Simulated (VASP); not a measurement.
Set up this calculation in VASP 6.6.1, as the native input.

```yaml
Task: single point
Functional: LDA
Potentials_or_basis: VASP PAW LDA potentials, release 64 (Hg, P, Se)
Cutoff: 500 eV
k_mesh: 4 × 4 × 4
Occupations: fermi-dirac, width 0.1 eV
Spin: no spin polarisation
Dipole_correction: no
Further_INCAR_settings: ALGO = Normal; EDIFF = 1e-06; NBANDS = 32
```

The structure of HgP2Se4 lies in POSCAR:

```
HgP2Se4
1.0
    0.0000000000      5.7707350000      0.0000000000
    5.7707350000      0.0000000000      0.0000000000
    2.8853670000      2.8853670000     -5.3612770000
Hg P Se
1 2 4
Direct
    0.0000000000      0.0000000000      0.0000000000
    0.5000000000      0.5000000000      0.0000000000
    0.7500000000      0.2500000000      0.5000000000
    0.4049000000      0.4092000000      0.7252000000
    0.5908000000      0.1301000000      0.2748000000
    0.8699000000      0.8656000000      0.7252000000
    0.1344000000      0.5951000000      0.2748000000
```

The input as run:

INCAR

```
SYSTEM = HgP2Se4
PREC = Accurate
ENCUT = 500
EDIFF = 1E-6
ISMEAR = -1
SIGMA = 0.1
LREAL = .FALSE.
LASPH = .TRUE.
NELM = 120
ALGO = Normal
ISIF = 2
LWAVE = .FALSE.
LCHARG = .FALSE.
NBANDS = 32
GGA_COMPAT = .FALSE.
```

KPOINTS

```
Automatic mesh
0
G
  4 4 4
  0 0 0
```

Potentials or basis: VASP PAW LDA potentials, release 64 (Hg, P, Se).

Run with:

```console
$ cat potpaw_LDA.64/Hg/POTCAR potpaw_LDA.64/P/POTCAR potpaw_LDA.64/Se/POTCAR > POTCAR
$ mpirun -np 1 vasp_std > vasp.out
```

Results of the run:

```json
{
  "Pressure": "2.7 GPa",
  "Largest force": "0.491 eV/Å",
  "Band gap on the k mesh": "zero (bands 23 and 24 overlap by 0.23 eV)"
}
```

Caveat: spin-orbit coupling is left out, which moves the levels of the heavy elements.

Wall time 68 s on 1 thread of Intel(R) Xeon(R) Processor (Emerald Rapids), with other jobs on the host, peak memory 0.27 GiB.
